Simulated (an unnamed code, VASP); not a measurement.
# Two plane-wave programs on BAsH4

```
CELL_PARAMETERS angstrom
13.20000 0.00000 0.00000
0.00000 14.90000 0.00000
0.00000 0.00000 14.80000
ATOMIC_POSITIONS crystal
B 0.44924 0.40819 0.34088
B 0.45070 0.41676 0.66028
B 0.46069 0.57904 0.50420
B 0.65023 0.42718 0.49905
As 0.54876 0.49365 0.58278
As 0.56006 0.34763 0.41813
As 0.55560 0.65417 0.42495
As 0.37374 0.49746 0.42293
H 0.49297 0.45541 0.28680
H 0.39035 0.35523 0.30910
H 0.50519 0.37247 0.70898
H 0.39488 0.46917 0.69851
H 0.40823 0.37205 0.60220
H 0.61236 0.56081 0.63614
H 0.41103 0.63306 0.54532
H 0.51470 0.27022 0.47053
H 0.62445 0.29471 0.35208
H 0.51419 0.72305 0.35886
H 0.62554 0.71270 0.48004
H 0.63046 0.60531 0.36598
H 0.69393 0.47770 0.44794
H 0.70484 0.37975 0.54352
H 0.29841 0.45553 0.48696
H 0.30267 0.55465 0.36646
```

Alike in both runs: functional PBE; k mesh 1 × 1 × 1; occupations gaussian, width 0.05 eV; no spin polarisation.

The unnamed code relaxed the structure, and its values are those at the end. VASP's run is a single point on that final structure, the one shown.

```csv
,VASP,unnamed code
version,VASP 6.6.1,unnamed code
potentials or method,"VASP PAW PBE potentials, release 64 (B, As, H)","scalar-relativistic, plane waves, PAW"
plane-wave cutoff (eV),520,420
valence electrons in the cell,48,88
```

```tsv
	VASP	unnamed code	unnamed code less VASP
gap on the k mesh at the Fermi level (eV)	4.00	4.00	+0.006
rms of the force components (eV/Å)	0.033	0.006	-0.0263
```

The functional is the same, so the differences come from potentials, cutoffs and numerics. VASP's potentials hold 48 valence electrons a cell and the unnamed code's 88, so a difference there can come from the potentials and not from the codes. The unnamed code's warnings: xc potential rough in thin density.

Time and hardware:

- unnamed code: 60 s of wall time on 4 threads of an Arm Neoverse V1, started by `dft run input.yaml --threads 4 --pin off --max-ram 11264MiB --backend cpu --events-out ev --progress --plain --runs-dir out`.

Each time is that of a single run on a shared host, so it is rough. The unnamed code's time covers its whole relaxation, of 11 steps. The unnamed code was a development build.
